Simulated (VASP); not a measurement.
Here is a VASP 6.6.1 calculation.

Contents of INCAR:

```
SYSTEM = GaMo
PREC     = Accurate       ! precision mode
ENCUT    = 520            ! plane-wave cutoff, eV
EDIFF    = 1E-6           ! SCF threshold, eV
ISMEAR   = 0              ! smearing method
SIGMA    = 0.1            ! smearing width, eV
LREAL    = .FALSE.        ! projectors in reciprocal space
LASPH    = .TRUE.         ! aspherical terms in the spheres
NELM     = 100            ! most SCF steps
ALGO     = Normal         ! electronic algorithm
ISIF     = 2              ! what is computed and relaxed
LWAVE    = .FALSE.        ! write WAVECAR
LCHARG   = .FALSE.        ! write CHGCAR
GGA      = PE             ! functional
NBANDS   = 20             ! bands
```

The input KPOINTS:

```
regular mesh
0
G
  6 6 6
  0 0 0
```

Contents of POSCAR:

```
GaMo
1.0
    3.2566878635      0.0000000000      0.0000000000
   -1.6283439317      2.8203744220      0.0000000000
    0.0000000000      0.0000000000      3.1764059315
Ga Mo
1 1
Direct
    0.0000000000      0.0000000000      0.0000000000
    0.6666666667      0.3333333333      0.5000000000
```

Potentials or basis: VASP PAW PBE potentials, release 64 (Ga_d, Mo_sv).

Launch:

```sh
$ cat potpaw_PBE.64/Ga_d/POTCAR potpaw_PBE.64/Mo_sv/POTCAR > POTCAR
$ mpirun -np 1 vasp_std > vasp.out
```

Question: What does it give for the band gap on the k mesh?

Answer: Zero (an odd number of electrons rules out a gap without spin polarisation).

Question: What does it give for the pressure?

Answer: 31.4 GPa.

Stress tensor (GPa, compression positive):
```
20.19  0.00  0.00
 0.00 20.19  0.00
 0.00  0.00 53.75
```

Caveat: the k points lie up to 0.37 Å⁻¹ apart, too coarse for converged energies and pressures of a metal.

Timing: the PBE single point behind this (2 atoms in its input) needed 5 s (wall time) on one MPI rank of Intel Xeon 6975P-C (Granite Rapids). The host was shared with other jobs.
